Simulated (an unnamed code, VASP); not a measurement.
## Two plane-wave programs on Zr

```
Zr
1.0
     3.01281    0.00000    0.00000
    -1.50641    2.60917    0.00000
     0.00000    0.00000    4.87715
Zr
2
Direct
  0.33333 0.66667 0.25000
  0.66667 0.33333 0.75000
```

Alike in both runs: task single point; functional LDA; k mesh 19 × 19 × 10; occupations fermi-dirac, width 0.1 eV; no spin polarisation.

|  | VASP | unnamed code |
| --- | --- | --- |
| version | VASP 6.6.1 | unnamed code |
| potentials or method | VASP PAW LDA potentials, release 64 (Zr_sv), cutoff 520 eV | plane waves (420 eV) with PAW, scalar-relativistic |
| valence electrons in the cell | 24 | 24 |

The unnamed code gave:

```
pressure (GPa)                                                : 16.4
traceless stress, the component that is largest in VASP (GPa) : 1.81
```

Problem. What did VASP give for the same quantities?

Solution. Pressure (GPa): 16.5; traceless stress, the component that is largest in VASP (GPa): 1.87.

LDA's correlation is that of Perdew and Zunger in VASP and of Perdew and Wang (1992) in the unnamed code.
